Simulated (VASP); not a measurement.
# Er4Br (Cmmm) in VASP: a series of runs

The runs below take Er4Br through relaxation of shape and atoms at fixed volume, relaxation of cell and atoms, single point, with PBE.

All numbers are computed with VASP 6.6.1; they aren't measurements. Logs are shortened: lines on timing, memory, paths and dates and some standing lists are left out, and cuts for length are marked.

**1. The cell of the first run**

The structure is orthorhombic, space group Cmmm (No. 65). Conventional cell: a = 7.794 Å, b = 10.386 Å, c = 3.470 Å, α = 90.00°, β = 90.00°, γ = 90.00°. Er (site symmetry m2m) has 1 Br at 2.79 Å and 6 Er at 3.37 to 3.47 Å within 3.7 Å. Er (site symmetry 2mm) has 2 Br at 2.88 Å and 7 Er at 3.20 to 3.47 Å within 3.8 Å. Br (site symmetry mmm) has 6 Er at 2.79 to 2.88 Å and 2 Br at 3.47 Å within 3.7 Å.

**2. Relaxation of shape and atoms at fixed volume, PBE (28.09 Å³/atom)**

INCAR

```
SYSTEM = Er4Br
  PREC = Accurate
  ENCUT = 500
  EDIFF = 1E-7
  ISMEAR = 0
  SIGMA = 0.1
  LREAL = .FALSE.
  LASPH = .TRUE.
  NELM = 200
  ALGO = Normal
  ISIF = 4
  LWAVE = .FALSE.
  LCHARG = .FALSE.
  GGA = PE
  IBRION = 2
  NSW = 50
  EDIFFG = -0.01
  GGA_COMPAT = .FALSE.
  NELMIN = 4
  LMAXMIX = 6
```

KPOINTS

```
regular mesh
0
G
  6 6 10
  0 0 0
```

POSCAR

```
Er4Br
1.0
    3.8971498743     -5.1928326937      0.0000000000
    3.8971498743      5.1928326937      0.0000000000
    0.0000000000      0.0000000000      3.4698570902
Er Br
4 1
Direct
    0.7689807313      0.2310192687      0.5000000000
    0.2055855500      0.2055855500      0.0000000000
    0.7944144500      0.7944144500      0.0000000000
    0.2310192687      0.7689807313      0.5000000000
    0.5000000000      0.5000000000      0.5000000000
```

Potentials or basis: VASP PAW PBE potentials, release 64 (Er_3, Br), 4f in core.

The run is started by

```sh
$ cat potpaw_PBE.64/Er_3/POTCAR potpaw_PBE.64/Br/POTCAR > POTCAR
$ mpirun -np 1 vasp_std > vasp.out
```

OUTCAR:

```text
SYSTEM = Er4Br
   PREC = Accurate
   ENCUT = 500
   EDIFF = 1E-7
   ISMEAR = 0
   LREAL = .FALSE.
   LASPH = .TRUE.
   NELM = 200
   ISIF = 4
   GGA = PE
   IBRION = 2
   NSW = 50
   EDIFFG = -0.01
   NELMIN = 4

 ion  position               nearest neighbor table
   1  0.769  0.231  0.500-   5 2.79   3 3.37   2 3.37   2 3.37   3 3.37
   2  0.206  0.206  0.000-   5 2.88   5 2.88   3 3.20   1 3.37   1 3.37   4 3.37   4 3.37
   3  0.794  0.794  0.000-   5 2.88   5 2.88   2 3.20   1 3.37   1 3.37   4 3.37   4 3.37
   4  0.231  0.769  0.500-   5 2.79   3 3.37   2 3.37   2 3.37   3 3.37
   5  0.500  0.500  0.500-   1 2.79   4 2.79   3 2.88   2 2.88   2 2.88   3 2.88

  LATTYP: Found a base centered orthorhombic cell.
 ALAT       =     7.7942997486
 B/A-ratio  =     1.3324693330
 C/A-ratio  =     0.4451788104

  Lattice vectors:

 A1 = (   3.8971498743,  -5.1928326937,   0.0000000000)
 A2 = (   3.8971498743,   5.1928326937,   0.0000000000)
 A3 = (   0.0000000000,   0.0000000000,   3.4698570902)

Analysis of symmetry for initial positions (statically):
=====================================================================
 Subroutine PRICEL returns:
 Original cell was already a primitive cell.

 Routine SETGRP: Setting up the symmetry group for a
 base centered orthorhombic supercell.

 Subroutine GETGRP returns: Found  8 space group operations
 (whereof  8 operations were pure point group operations)
 out of a pool of  8 trial point group operations.

The static configuration has the point symmetry D_2h.

Analysis of symmetry for dynamics (positions and initial velocities):
=====================================================================
 Subroutine PRICEL returns:
 Original cell was already a primitive cell.

 Routine SETGRP: Setting up the symmetry group for a
 base centered orthorhombic supercell.

 Subroutine GETGRP returns: Found  8 space group operations
 (whereof  8 operations were pure point group operations)
 out of a pool of  8 trial point group operations.

The dynamic configuration has the point symmetry D_2h.

 Subroutine INISYM returns: Found  8 space group operations
 (whereof  8 operations are pure point group operations),
 and found     1 'primitive' translations

----------------------------------------------------------------------------------------

                                     Primitive cell

  volume of cell :     140.4407

  direct lattice vectors                    reciprocal lattice vectors
     3.897149874 -5.192832694  0.000000000     0.128298889 -0.096286561  0.000000000
     3.897149874  5.192832694  0.000000000     0.128298889  0.096286561  0.000000000
     0.000000000  0.000000000  3.469857090     0.000000000  0.000000000  0.288196307

  length of vectors
     6.492556394  6.492556394  3.469857090     0.160411056  0.160411056  0.288196307

  position of ions in fractional coordinates (direct lattice)
     0.768980731  0.231019269  0.500000000
     0.205585550  0.205585550  0.000000000
     0.794414450  0.794414450  0.000000000
     0.231019269  0.768980731  0.500000000
     0.500000000  0.500000000  0.500000000

  ion indices of the primitive-cell ions
   primitive index   ion index
                 1           1
                 2           2
                 3           3
                 4           4
                 5           5

----------------------------------------------------------------------------------------

 KPOINTS: regular mesh

Automatic generation of k-mesh.
 Grid dimensions read from file:
 generate k-points for:    6    6   10

 Generating k-lattice:

  Cartesian coordinates                     Fractional coordinates (reciprocal lattice)
     0.021383148 -0.016047760  0.000000000     0.166666667  0.000000000  0.000000000
     0.021383148  0.016047760  0.000000000     0.000000000  0.166666667  0.000000000
     0.000000000  0.000000000  0.028819631     0.000000000  0.000000000  0.100000000

  Length of vectors
     0.026735176  0.026735176  0.028819631

  Shift w.r.t. Gamma in fractional coordinates (k-lattice)
     0.000000000  0.000000000  0.000000000

 Subroutine IBZKPT returns following result:
 ===========================================

 Found     78 irreducible k-points:

 Following reciprocal coordinates:
            Coordinates               Weight
  0.000000  0.000000  0.000000      1.000000
  0.166667  0.000000  0.000000      4.000000
  0.333333  0.000000  0.000000      4.000000
  0.500000  0.000000  0.000000      2.000000
  0.166667  0.166667  0.000000      2.000000
  0.333333  0.166667  0.000000      4.000000
[... 16 lines left out ...]
  0.333333  0.333333  0.100000      4.000000
  0.500000  0.333333  0.100000      8.000000
 [... further k-points ...]
   k-points           NKPTS =     78   k-points in BZ     NKDIM =     78   number of bands    NBANDS=     25
   number of dos      NEDOS =    301   number of ions     NIONS =      5
   total plane-waves  NPLWV =  64512
   dimension x,y,z NGX =    48 NGY =   48 NGZ =   28
   dimension x,y,z NGXF=    96 NGYF=   96 NGZF=   56
   ions per type =               4   1
   NGX,Y,Z   is equivalent  to a cutoff of  12.29, 12.29, 13.42 a.u.
   NGXF,Y,Z  is equivalent  to a cutoff of  24.58, 24.58, 26.83 a.u.
 SYSTEM =  Er4Br
   PREC   = accura    normal or accurate (medium, high low for compatibility)
   ISTART =      0    job   : 0-new  1-cont  2-samecut
   ICHARG =      2    charge: 1-file 2-atom 10-const
   ISPIN  =      1    spin polarized calculation?
   LNONCOLLINEAR =      F non collinear calculations
   LSORBIT =      F    spin-orbit coupling
   LASPH  =      T    aspherical Exc in radial PAW
   ENCUT  =  500.0 eV  36.75 Ry    6.06 a.u.  11.84 11.84  6.33*2*pi/ulx,y,z
   NELM   =    200;   NELMIN=  4; NELMDL= -5     # of ELM steps
   EDIFF  = 0.1E-06   stopping-criterion for ELM
   LREAL  =      F    real-space projection
   EDIFFG = -.1E-01   stopping-criterion for IOM
   NSW    =     50    number of steps for IOM
   IBRION =      2    ionic relax: 0-MD 1-quasi-New 2-CG
   NFREE  =      1    steps in history (QN), initial steepest desc. (CG)
   ISIF   =      4    stress and relaxation
   ISYM   =      2    0-nonsym 1-usesym 2-fastsym
   POTIM  = 0.5000    time-step for ionic-motion
   TEBEG  =    0.0;   TEEND  =   0.0 temperature during run
   PSTRESS=    0.0 pullay stress
   NELECT =      43.0000    total number of electrons
   NUPDOWN=      -1.0000    fix difference up-down
   EMIN   =  10.00;   EMAX   =-10.00  energy-range for DOS
   EFERMI =   0.00;   METHOD = LEGACY
   ISMEAR =     0;   SIGMA  =   0.10  broadening in eV -4-tet -1-fermi 0-gaus
   EFERMI_NEDOS =   21; number of points for ismear=-14 and -15
   IALGO  =     38    algorithm
   IMIX   =      4    mixing-type and parameters
     AMIX     =   0.40;   BMIX     =  1.00
     AMIX_MAG =   1.60;   BMIX_MAG =  1.00
  volume/ion in A,a.u.               =      28.09       189.55
  Fermi-wavevector in a.u.,A,eV,Ry     =   1.103401  2.085125 16.565003  1.217493
  Thomas-Fermi vector in A             =   2.239858
   LORBIT       =      0    0 simple, 1 ext, 2 COOP (PROOUT), +10 PAW based schemes
   GGA     = PE    functional components
   LHFCALC =     F    Hartree Fock is set to
   AEXX    =    0.0000 exact exchange contribution
   IVDW    =     0    specifies the selected vdW correction
   LEPSILON=     F    determine dielectric tensor
   LRPA    =     F    only Hartree local field effects (RPA)
 conjugate gradient relaxation of ions
 non-spin polarized calculation
 Gauss-broadening in eV      SIGMA  =   0.10
  energy-cutoff  :      500.00
  volume of cell :      140.44
 maximum number of plane-waves:      3593
   NGX = 23   NGY = 23   NGZ = 13

--------------------------------------- Ionic step        1  -------------------------------------------

 number of electron      43.0000004 magnetization

 Free energy of the ion-electron system (eV)
  ---------------------------------------------------
  ext. energy  EPLUGINS =         0.00000000
  ---------------------------------------------------
  free energy    TOTEN  =       -21.06283880 eV

  energy without entropy =      -21.03285586  energy(sigma->0) =      -21.04784733

------------------------ aborting loop because EDIFF is reached ----------------------------------------

  FORCE on cell =-STRESS in cart. coord.  units (eV):
  Direction    XX          YY          ZZ          XY          YZ          ZX
  --------------------------------------------------------------------------------------
  -------------------------------------------------------------------------------------
  Total        3.0336669      3.2717233      3.0745935      0.0000000      0.0000000      0.0000000
  in kB       34.6087139     37.3245116     35.0756123      0.0000000      0.0000000      0.0000000
  external PRESSURE =      35.6696126 kB  Pullay stress =       0.0000000 kB
[... 141 lines left out ...]
  energy  without entropy=      -21.0346203126  energy(sigma->0) =      -21.04955013

--------------------------------------- Ionic step        5  -------------------------------------------

 number of electron      43.0000005 magnetization

 Free energy of the ion-electron system (eV)
  ---------------------------------------------------
  ext. energy  EPLUGINS =         0.00000000
  ---------------------------------------------------
  free energy    TOTEN  =       -21.06450275 eV

  energy without entropy =      -21.03461408  energy(sigma->0) =      -21.04955841

 E-fermi :   3.6400     XC(G=0):  -9.9643

 val. band max:        3.6387510172   @ k =   0.3333   0.1667   0.3000
 cond. band min:       3.6417715541   @ k =   0.5000   0.3333   0.3000
 fundamental gap:      0.0030205369
 Fermi energy:         3.6400059654

 k-point     1 :       0.0000    0.0000    0.0000
  band No.  band energies     occupation
      1     -21.4438      2.00000
      2     -21.2750      2.00000
      3     -21.1789      2.00000
      4     -21.0058      2.00000
      5     -20.9411      2.00000
      6     -20.9288      2.00000
[... 661 lines left out ...]
     24       4.4577      0.00000
     25       4.7622      0.00000

 [... further k-points ...]

------------------------ aborting loop because EDIFF is reached ----------------------------------------

  FORCE on cell =-STRESS in cart. coord.  units (eV):
  Direction    XX          YY          ZZ          XY          YZ          ZX
  --------------------------------------------------------------------------------------
  -------------------------------------------------------------------------------------
  Total        3.0701615      3.1034940      3.0655819      0.0000000      0.0000000      0.0000000
  in kB       35.0250518     35.4053161     34.9728068      0.0000000      0.0000000      0.0000000
  external PRESSURE =      35.1343916 kB  Pullay stress =       0.0000000 kB
[... 20 lines left out ...]
  FREE ENERGIE OF THE ION-ELECTRON SYSTEM (eV)
  ---------------------------------------------------
  free  energy   TOTEN  =       -21.0645027469 eV

  energy  without entropy=      -21.0346140817  energy(sigma->0) =      -21.04955841

 reached required accuracy - stopping structural energy minimisation
```

Run time: 10 min. Hardware: 1 thread of Intel Xeon Platinum 8375C at 2.90GHz (Ice Lake), shared host; peak memory 0.41 GiB.

Results:

```
Free energy                  : -21.0645 eV
Energy gained by relaxing    : 0.3 meV/atom
Ionic steps                  : 5
Pressure after relaxing      : 3.5 GPa
Largest force after relaxing : 0.005 eV/Å
Band gap on the k mesh       : zero (an odd number of electrons rules out a gap without spin polarisation)
```

Forces on the atoms (eV/Å):
```
Er   0.000  0.005  0.000
Er  -0.002  0.000  0.000
Er   0.002  0.000  0.000
Er   0.000 -0.005  0.000
Br   0.000  0.000  0.000
```

Step by step:
| step | energy change (eV) | largest force (eV/Å) | pressure (GPa) | volume (Å³) |
| --- | --- | --- | --- | --- |
| 1 | 0.0000 | 0.0949 | 3.57 | 140.44 |
| 2 | -0.0011 | 0.0436 | 3.54 | 140.44 |
| 3 | -0.0015 | 0.0275 | 3.51 | 140.44 |
| 4 | -0.0016 | 0.0126 | 3.51 | 140.44 |
| 5 | -0.0017 | 0.0045 | 3.51 | 140.44 |

Final structure:
```
Er Br
1.0
     3.88632   -5.20499    0.00000
     3.88632    5.20499    0.00000
     0.00000    0.00000    3.47140
Er Br
4 1
Direct
  0.76819 0.23181 0.50000
  0.20678 0.20678 0.00000
  0.79322 0.79322 0.00000
  0.23181 0.76819 0.50000
  0.50000 0.50000 0.50000
```

Levels at points of the mesh, in eV from the Fermi level:
```tsv
k point	band 20	band 21	band 22	band 23	band 24	band 25
(0.00, 0.00, 0.00)	-0.72	-0.63	-0.34	1.62	1.74	1.90
(0.50, 0.00, 0.00)	-0.92	-0.54	-0.10	1.04	1.53	1.54
(0.50, 0.50, 0.00)	-0.86	-0.03	-0.02	0.05	0.58	1.12
(0.00, 0.00, 0.50)	-0.08	-0.07	-0.04	0.18	0.29	0.60
(0.50, 0.00, 0.50)	-0.64	-0.51	-0.01	0.14	0.93	1.29
(0.50, 0.50, 0.50)	-0.95	-0.86	-0.67	0.82	1.49	2.19
```

Caveat: spin-orbit coupling is left out, which moves the levels of the heavy elements; the 4f electrons are frozen in the core, so they carry no moment and show no levels; the run has no spin polarisation. Spin polarisation is off, so any magnetic state and its effect on volume and gap are missing.

[end of part 1 of 3]
